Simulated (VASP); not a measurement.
# KH17O9 in VASP: a series of runs

The runs below take KH17O9 through single point, with r2SCAN+D3(BJ).

Everything below comes from runs of VASP 6.6.1. Logs are shortened: lines on timing, memory, paths and dates and some standing lists are left out, and cuts for length are marked.

### 1 The cell of the first run

The cell holds a disordered packing, 27 atoms: a = 7.174 Å, b = 7.174 Å, c = 7.174 Å, α = 90.00°, β = 90.00°, γ = 90.00°.

### 2 Single point, r2SCAN+D3(BJ)

POSCAR reads:

```
KH17O9
1.0
    7.1738770000      0.0000000000      0.0000000000
    0.0000000000      7.1738770000      0.0000000000
    0.0000000000      0.0000000000      7.1738770000
O H K
9 17 1
Direct
    0.9441198950      0.5027407077      0.6465402181
    0.4752381453      0.1429770820      0.3020542449
    0.9638302971      1.0214002833      0.3291525628
    0.2255265876      0.9326058978      0.0359498776
    0.2186126135      0.3924098504      0.8886965862
    0.5234965696      0.5226044439      0.4227003056
    0.7510443795      0.2181944296      0.0311965204
    0.7069259760      0.8287847701      0.6322940859
    0.6852082911      0.2199368626      0.5883847744
    0.9090203247      0.6330607564      0.6688712394
    0.8247423255      0.4384937183      0.6248504121
    0.5552646080      0.1632868810      0.4126360126
    0.4409749428      0.0157934127      0.3057482028
    0.8675225405      1.0712896248      0.2466588150
    0.9021621084      0.9281592088      0.4034638453
    0.2599431242      1.0580331946     -0.0078897366
    0.1340418856      0.9522187236      0.1349200718
    0.2622849541      0.5164850192      0.8797195714
    0.0790646397      0.4052480967      0.8729449919
    0.5761738039      0.5329614656      0.2998518096
    0.5919672166      0.4133469252      0.4790157400
    0.7322400426      0.2314926782     -0.1021065736
    0.6349983419      0.1752887595      0.0871077104
    0.6851525333      0.9625478664      0.6194279606
    0.6203897837      0.7604256387      0.5549997582
    0.8039864637      0.1842657743      0.5436390950
    0.2026101089      0.3192694829      0.4890382146
```

INCAR.step1 reads:

```
SYSTEM = KH17O9
PREC = Accurate ; ENCUT = 580
ISMEAR = -1 ; SIGMA = 0.05
LREAL = .FALSE. ; LASPH = .TRUE.
NELM = 120 ; NBANDS = 59
GGA = PE ; ALGO = Normal
EDIFF = 1E-5 ; LWAVE = .TRUE.
LCHARG = .FALSE. ; GGA_COMPAT = .FALSE.
```

INCAR.step2 reads:

```
SYSTEM = KH17O9
PREC = Accurate ; ENCUT = 580
EDIFF = 1E-6 ; ISMEAR = -1
SIGMA = 0.05 ; LREAL = .FALSE.
LASPH = .TRUE. ; NELM = 120
ALGO = Normal ; ISIF = 2
LWAVE = .FALSE. ; LCHARG = .FALSE.
METAGGA = R2SCAN ; LMIXTAU = .TRUE.
IVDW = 12 ; VDW_S6 = 1.0
VDW_S8 = 0.78981345 ; VDW_A1 = 0.49484001
VDW_A2 = 5.73083694 ; NBANDS = 59
ISTART = 1 ; GGA_COMPAT = .FALSE.
```

KPOINTS reads:

```
regular mesh
0
G
  1 1 1
  0 0 0
```

Potentials or basis: VASP PAW PBE potentials, release 64 (O, H, K_sv).

On the command line:

```sh
$ cat potpaw_PBE.64/O/POTCAR potpaw_PBE.64/H/POTCAR potpaw_PBE.64/K_sv/POTCAR > POTCAR
$ cp INCAR.step1 INCAR
$ mpirun -np 1 vasp_gam > vasp.out
$ cp INCAR.step2 INCAR
$ mpirun -np 1 vasp_gam > vasp.out
```

OUTCAR:

```text
SYSTEM = KH17O9
   PREC = Accurate
   ENCUT = 580
   EDIFF = 1E-6
   ISMEAR = -1
   LREAL = .FALSE.
   LASPH = .TRUE.
   NELM = 120
   ISIF = 2
   METAGGA = R2SCAN
   IVDW = 12
   ISTART = 1
 IVDW          = 12

 ion  position               nearest neighbor table
   1  0.944  0.503  0.647-  10 0.98  11 0.98  27 2.54
   2  0.475  0.143  0.302-  13 0.95  12 0.99  27 2.69
   3  0.964  0.021  0.329-  15 0.96  14 0.98
   4  0.226  0.933  0.036-  17 0.98  16 0.98
   5  0.219  0.392  0.889-  18 0.95  19 1.01
   6  0.523  0.523  0.423-  20 0.96  21 1.01  27 2.77
   7  0.751  0.218  0.031-  22 0.97  23 0.97
   8  0.707  0.829  0.632-  25 0.97  24 0.98
   9  0.685  0.220  0.588-  26 0.95
  10  0.909  0.633  0.669-   1 0.98
  11  0.825  0.438  0.625-   1 0.98
  12  0.555  0.163  0.413-   2 0.99
  13  0.441  0.016  0.306-   2 0.95
  14  0.868  0.071  0.247-   3 0.98
[... 10 lines left out ...]
  25  0.620  0.760  0.555-   8 0.97
  26  0.804  0.184  0.544-   9 0.95
  27  0.203  0.319  0.489-   1 2.54   2 2.69   6 2.77

  LATTYP: Found a simple cubic cell.
 ALAT       =     7.1738770000

  Lattice vectors:

 A1 = (   7.1738770000,   0.0000000000,   0.0000000000)
 A2 = (   0.0000000000,   7.1738770000,   0.0000000000)
 A3 = (   0.0000000000,   0.0000000000,   7.1738770000)

Analysis of symmetry for initial positions (statically):
=====================================================================
 Subroutine PRICEL returns:
 Original cell was already a primitive cell.

 Routine SETGRP: Setting up the symmetry group for a
 simple cubic supercell.

 Subroutine GETGRP returns: Found  1 space group operations
 (whereof  1 operations were pure point group operations)
 out of a pool of 48 trial point group operations.

The static configuration has the point symmetry C_1 .

Analysis of symmetry for dynamics (positions and initial velocities):
=====================================================================
 Subroutine PRICEL returns:
 Original cell was already a primitive cell.

 Routine SETGRP: Setting up the symmetry group for a
 simple cubic supercell.

 Subroutine GETGRP returns: Found  1 space group operations
 (whereof  1 operations were pure point group operations)
 out of a pool of 48 trial point group operations.

The dynamic configuration has the point symmetry C_1 .

 Subroutine INISYM returns: Found  1 space group operations
 (whereof  1 operations are pure point group operations),
 and found     1 'primitive' translations

----------------------------------------------------------------------------------------

                                     Primitive cell

  volume of cell :     369.2001

  direct lattice vectors                    reciprocal lattice vectors
     7.173877000  0.000000000  0.000000000     0.139394640  0.000000000  0.000000000
     0.000000000  7.173877000  0.000000000     0.000000000  0.139394640  0.000000000
     0.000000000  0.000000000  7.173877000     0.000000000  0.000000000  0.139394640

  length of vectors
     7.173877000  7.173877000  7.173877000     0.139394640  0.139394640  0.139394640

  position of ions in fractional coordinates (direct lattice)
     0.944119895  0.502740708  0.646540218
     0.475238145  0.142977082  0.302054245
     0.963830297  0.021400283  0.329152563
     0.225526588  0.932605898  0.035949878
     0.218612613  0.392409850  0.888696586
     0.523496570  0.522604444  0.422700306
[... 19 lines left out ...]
     0.803986464  0.184265774  0.543639095
     0.202610109  0.319269483  0.489038215

  ion indices of the primitive-cell ions
   primitive index   ion index
                 1           1
                 2           2
                 3           3
                 4           4
                 5           5
                 6           6
[... 19 lines left out ...]
                26          26
                27          27

----------------------------------------------------------------------------------------

 KPOINTS: regular mesh

Automatic generation of k-mesh.
 Grid dimensions read from file:
 generate k-points for:    1    1    1

 Generating k-lattice:

  Cartesian coordinates                     Fractional coordinates (reciprocal lattice)
     0.139394640  0.000000000  0.000000000     1.000000000  0.000000000  0.000000000
     0.000000000  0.139394640  0.000000000     0.000000000  1.000000000  0.000000000
     0.000000000  0.000000000  0.139394640     0.000000000  0.000000000  1.000000000

  Length of vectors
     0.139394640  0.139394640  0.139394640

  Shift w.r.t. Gamma in fractional coordinates (k-lattice)
     0.000000000  0.000000000  0.000000000

 Subroutine IBZKPT returns following result:
 ===========================================

 Found      1 irreducible k-points:

 Following reciprocal coordinates:
            Coordinates               Weight
  0.000000  0.000000  0.000000      1.000000
   k-points           NKPTS =      1   k-points in BZ     NKDIM =      1   number of bands    NBANDS=     59
   number of dos      NEDOS =    301   number of ions     NIONS =     27
   total plane-waves  NPLWV = 175616
   dimension x,y,z NGX =    56 NGY =   56 NGZ =   56
   dimension x,y,z NGXF=   112 NGYF=  112 NGZF=  112
   ions per type =               9  17   1
   NGX,Y,Z   is equivalent  to a cutoff of  12.98, 12.98, 12.98 a.u.
   NGXF,Y,Z  is equivalent  to a cutoff of  25.95, 25.95, 25.95 a.u.
 SYSTEM =  KH17O9
   PREC   = accura    normal or accurate (medium, high low for compatibility)
   ISTART =      1    job   : 0-new  1-cont  2-samecut
   ICHARG =      0    charge: 1-file 2-atom 10-const
   ISPIN  =      1    spin polarized calculation?
   LNONCOLLINEAR =      F non collinear calculations
   LSORBIT =      F    spin-orbit coupling
   LASPH  =      T    aspherical Exc in radial PAW
   ENCUT  =  580.0 eV  42.63 Ry    6.53 a.u.  14.09 14.09 14.09*2*pi/ulx,y,z
   NELM   =    120;   NELMIN=  2; NELMDL=  0     # of ELM steps
   EDIFF  = 0.1E-05   stopping-criterion for ELM
   LREAL  =      F    real-space projection
   EDIFFG = 0.1E-04   stopping-criterion for IOM
   NSW    =      0    number of steps for IOM
   IBRION =     -1    ionic relax: 0-MD 1-quasi-New 2-CG
   NFREE  =      0    steps in history (QN), initial steepest desc. (CG)
   ISIF   =      2    stress and relaxation
   ISYM   =      2    0-nonsym 1-usesym 2-fastsym
   POTIM  = 0.5000    time-step for ionic-motion
   TEBEG  =    0.0;   TEEND  =   0.0 temperature during run
   PSTRESS=    0.0 pullay stress
   NELECT =      80.0000    total number of electrons
   NUPDOWN=      -1.0000    fix difference up-down
   EMIN   =  10.00;   EMAX   =-10.00  energy-range for DOS
   EFERMI =   0.00;   METHOD = LEGACY
   ISMEAR =    -1;   SIGMA  =   0.05  broadening in eV -4-tet -1-fermi 0-gaus
   EFERMI_NEDOS =   21; number of points for ismear=-14 and -15
   IALGO  =     38    algorithm
   IMIX   =      4    mixing-type and parameters
     AMIX     =   0.40;   BMIX     =  1.00
     AMIX_MAG =   1.60;   BMIX_MAG =  1.00
  volume/ion in A,a.u.               =      13.67        92.28
  Fermi-wavevector in a.u.,A,eV,Ry     =   0.983296  1.858160 13.155077  0.966871
  Thomas-Fermi vector in A             =   2.114443
   LORBIT       =      0    0 simple, 1 ext, 2 COOP (PROOUT), +10 PAW based schemes
   METAGGA = R2SCAN    functional components
   LHFCALC =     F    Hartree Fock is set to
   AEXX    =    0.0000 exact exchange contribution
   IVDW    =    12    specifies the selected vdW correction
   LEPSILON=     F    determine dielectric tensor
   LRPA    =     F    only Hartree local field effects (RPA)
 non-spin polarized calculation
  energy-cutoff  :      580.00
  volume of cell :      369.20
 maximum number of plane-waves:      5877
   NGX = 29   NGY = 29   NGZ = 29

 number of electron      79.9999995 magnetization

 Free energy of the ion-electron system (eV)
  ---------------------------------------------------
  ext. energy  EPLUGINS =         0.00000000
  ---------------------------------------------------
  free energy    TOTEN  =      -145.61089059 eV

  energy without entropy =     -145.61089059  energy(sigma->0) =     -145.61089059

 E-fermi :  -2.8281     XC(G=0):  -6.0505

 val. band max:       -4.0535855015   @ k =   0.0000   0.0000   0.0000
 cond. band min:       0.6238734081   @ k =   0.0000   0.0000   0.0000
 fundamental gap:      4.6774589096
 Fermi energy:        -2.8281336209

 k-point     1 :       0.0000    0.0000    0.0000
  band No.  band energies     occupation
      1     -32.9063      2.00000
      2     -24.7933      2.00000
      3     -24.3504      2.00000
      4     -24.2208      2.00000
      5     -24.0325      2.00000
      6     -23.9082      2.00000
[... 44 lines left out ...]
     51       5.4983      0.00000
     52       5.8781      0.00000
 [bands above 52 left out]

------------------------ aborting loop because EDIFF is reached ----------------------------------------

 Edisp (eV)   -0.43064

 E8    (eV) :    -0.0806

  FORCE on cell =-STRESS in cart. coord.  units (eV):
  Direction    XX          YY          ZZ          XY          YZ          ZX
  --------------------------------------------------------------------------------------
  -------------------------------------------------------------------------------------
  Total      -0.64772    -0.90685    -2.15461     0.27798     1.53677    -0.17351
  in kB      -2.81082    -3.93536    -9.35011     1.20631     6.66896    -0.75296
  external pressure =       -5.37 kB  Pullay stress =        0.00 kB

 VOLUME and BASIS-vectors are now :
 -----------------------------------------------------------------------------
  energy-cutoff  :      580.00
  volume of cell :      369.20
      direct lattice vectors                 reciprocal lattice vectors
     7.173877000  0.000000000  0.000000000     0.139394640  0.000000000  0.000000000
     0.000000000  7.173877000  0.000000000     0.000000000  0.139394640  0.000000000
     0.000000000  0.000000000  7.173877000     0.000000000  0.000000000  0.139394640

 POSITION                                       TOTAL-FORCE (eV/Angst)
 -----------------------------------------------------------------------------------
      6.77300      3.60660      4.63820        -0.589827      0.778082      0.133819
      3.40930      1.02570      2.16690        -0.124136      0.532074     -0.537191
      6.91440      0.15352      2.36130        -0.019144      0.390348     -0.171771
      1.61790      6.69040      0.25790         0.226621      0.629384     -0.136218
      1.56830      2.81510      6.37540        -1.911657     -1.126315     -0.015738
      3.75550      3.74910      3.03240         0.323335     -0.138069      0.496594
[... 19 lines left out ...]
      5.76770      1.32190      3.90000         0.980677     -0.240005     -0.527118
      1.45350      2.29040      3.50830         0.203142     -0.108459     -0.162324
 -----------------------------------------------------------------------------------
    total drift:                                0.000507     -0.000207      0.000555

  FREE ENERGIE OF THE ION-ELECTRON SYSTEM (eV)
  ---------------------------------------------------
  free  energy   TOTEN  =      -146.0415286103 eV

  energy  without entropy=     -146.0415286103  energy(sigma->0) =     -146.04152861
```

It used 280 s of CPU time on 1 thread of Intel Xeon 8481C (shared host).

Results:

| Quantity | Value |
| --- | --- |
| Free energy | -146.0415 eV |
| Pressure | -0.5 GPa |
| Largest force | 2.219 eV/Å |
| Dispersion energy per atom | -0.016 eV |

Forces on the atoms (eV/Å):
```
O   -0.590  0.778  0.134
O   -0.124  0.532 -0.537
O   -0.019  0.390 -0.172
O    0.227  0.629 -0.136
O   -1.912 -1.126 -0.016
O    0.323 -0.138  0.497
O    0.196 -0.003  0.261
O    0.598 -0.162 -0.137
O   -1.036  0.525  0.407
H   -0.076 -0.375 -0.116
H    0.041 -0.221  0.179
H    0.625  0.154  0.632
H   -0.403 -1.126 -0.312
H    0.262  0.058 -0.237
H   -0.198 -0.361  0.308
H   -0.322 -0.744  0.408
H    0.116  0.116 -0.249
H    0.369  1.039  0.062
H    1.749  0.005  0.043
H   -0.046 -0.041 -0.266
H   -0.114  0.306 -0.002
H   -0.181 -0.238 -0.075
H   -0.136  0.242 -0.108
H   -0.339  0.305  0.210
H   -0.195 -0.197 -0.088
H    0.981 -0.240 -0.527
K    0.203 -0.108 -0.162
```

Levels at points of the mesh, in eV from the Fermi level:
| k point | band 36 | band 37 | band 38 | band 39 | band 40 | band 41 | band 42 | band 43 | band 44 | band 45 |
| --- | --- | --- | --- | --- | --- | --- | --- | --- | --- | --- |
| (0.00, 0.00, 0.00) | -2.17 | -1.95 | -1.75 | -1.38 | -1.23 | 3.45 | 6.21 | 6.25 | 6.57 | 6.81 |

Caveat: the k points lie up to 0.88 Å⁻¹ apart, too coarse for converged energies, forces and pressures; the PAW data sets were made with another functional, which shifts forces and pressure a little.

(Continued in part 2 of 2.)
